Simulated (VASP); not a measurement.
**SiTeS: single point with PBE**

System: SiTeS, a slab with vacuum.

```
Si S Te
1.0
     3.53927    0.00000    0.00000
    -1.76963    3.06509    0.00000
     0.00000    0.00000   29.44393
Si S Te
1 1 1
Direct
  0.00000 0.00000 0.31067
  0.33333 0.66667 0.35314
  0.66667 0.33333 0.25319
```

| Quantity | Value |
| --- | --- |
| Program | VASP 6.6.1 |
| Task | single point |
| Functional | PBE |
| Potentials or basis | VASP PAW PBE potentials, release 64 (Si, S, Te) |
| Cutoff | 400 eV |
| k mesh | 6 × 6 × 1 |
| Occupations | methfessel-paxton, width 0.5 eV |
| Spin | no spin polarisation |
| Dipole correction | yes |
| Further INCAR settings | ALGO = Normal; EDIFF = 1e-06; NBANDS = 15; NELMDL = -8 |

* Largest force: 0.529 eV/Å
* Band gap on the k mesh: zero (bands 8 and 9 overlap by 0.84 eV)

Forces in eV/Å, atoms in the order of the input:
```
Si   0.000  0.000  0.498
S    0.000  0.000  0.032
Te   0.000  0.000 -0.529
```

Levels at points of the mesh, in eV from the Fermi level:
```
           k point  band 6  band 7  band 8  band 9  band 10  band 11
(0.00, 0.00, 0.00)   -2.34    0.24    0.24    0.97     3.35     3.49
(0.50, 0.00, 0.00)   -3.57   -1.95   -0.95   -0.60     2.97     3.95
```

Wall time 63 s on 1 thread of Intel Xeon 8481C, on a shared host, peak memory 0.31 GiB.

Caveat: spin-orbit coupling is left out, which moves the levels of the heavy elements.
